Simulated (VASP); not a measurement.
A run of VASP 6.6.1 is set up as follows.

The input INCAR:

```
PREC = Accurate ; ENCUT = 500
EDIFF = 1E-6 ; ISMEAR = 0
SIGMA = 0.1 ; LREAL = F
LASPH = T ; NELM = 200
ALGO = Normal ; ISIF = 2
LWAVE = F ; LCHARG = T
ISPIN = 2 ; MAGMOM = 2.5 0
LORBIT = 11 ; LMAXMIX = 4
GGA = PE ; LELF = T
LVHAR = T ; NBANDS = 20
GGA_COMPAT = F
```

File KPOINTS:

```
regular mesh
0
Gamma
  14 14 14
```

POSCAR

```
SiW
1.0
    0.0000000000      2.7905894985      2.7905894985
    2.7905894985      0.0000000000      2.7905894985
    2.7905894985      2.7905894985      0.0000000000
W Si
1 1
Direct
    0.0000000000      0.0000000000      0.0000000000
    0.2500000000      0.2500000000      0.2500000000
```

Potentials or basis: VASP PAW PBE potentials, release 64 (W_sv, Si).

Command:

```sh
$ cat potpaw_PBE.64/W_sv/POTCAR potpaw_PBE.64/Si/POTCAR > POTCAR
$ mpirun -np 1 vasp_std > vasp.out
```

What does it give for the band gap on the k mesh?

Zero (filled and empty bands overlap).

What does it give for the net moment?

0.00 μB per cell.

Caveat: spin-orbit coupling is left out, which moves the levels of the heavy elements.

Timing: the PBE single point behind this (2 atoms in its input) took 2.6 min (wall time) on one MPI rank of Intel Xeon 8481C. The host was shared with other jobs.
